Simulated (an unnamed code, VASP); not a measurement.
## Sb: VASP beside the unnamed code

```xyz
5
Lattice="4.0830 0.0000 0.0000 0.0086 4.9933 0.0000 2.0325 1.6476 5.8735" Properties=species:S:1:pos:R:3 pbc="T T T"
Sb    5.0735    4.1989    4.1588
Sb    3.0035    2.4962    5.2210
Sb    3.1206    4.1447    0.6525
Sb    1.0505    2.4420    1.7147
Sb    3.0577    0.8238    2.9367
```

Alike in both runs: task relaxation of cell and atoms; functional PBE; k mesh 4 × 4 × 4; occupations gaussian, width 0.1 eV; no spin polarisation.

```csv
,VASP,unnamed code
version,VASP 6.6.1,unnamed code
potentials or method,"VASP PAW PBE potentials, release 64 (Sb), cutoff 600 eV","scalar-relativistic, plane waves, PAW"
valence electrons in the cell,25,75
```

|  | VASP | unnamed code | unnamed code less VASP |
| --- | --- | --- | --- |
| gap on the k mesh at the Fermi level, each at its own relaxed structure (eV) | none | none | - |
| relaxed volume (Å³/atom) | 29.81 | 29.84 | +0.032 |
| relaxed cell length with the largest relative difference (Å) | 4.419 | 4.429 | +0.0102 |

A gap of «none» marks a metal or a gap that the smearing closes. VASP's potentials hold 25 valence electrons a cell and the unnamed code's 75, so a difference there can come from the potentials and not from the codes.

The k mesh is coarse, so the values compare programs but aren't converged. Spin-orbit coupling is off throughout. Noted on VASP's run: the volume moved by over 15 %.

Run times:

|  | VASP | unnamed code |
| --- | --- | --- |
| wall time | not given | 107 s |
| run on | 1 core | 1 thread |
| processor | Intel Xeon 6975P-C (Granite Rapids) | Arm Neoverse V1 |
| launch command | `mpirun -np 1 vasp_std > vasp.out` | `dft run input.yaml --threads 1 --pin off --max-ram 2560MiB --backend cpu --events-out ev --progress --plain --runs-dir out` |

Each run was timed once on a shared host, so it is rough. The unnamed code's time covers its whole relaxation, of 7 steps. The unnamed code was a development build. These times show the scale of the cost.
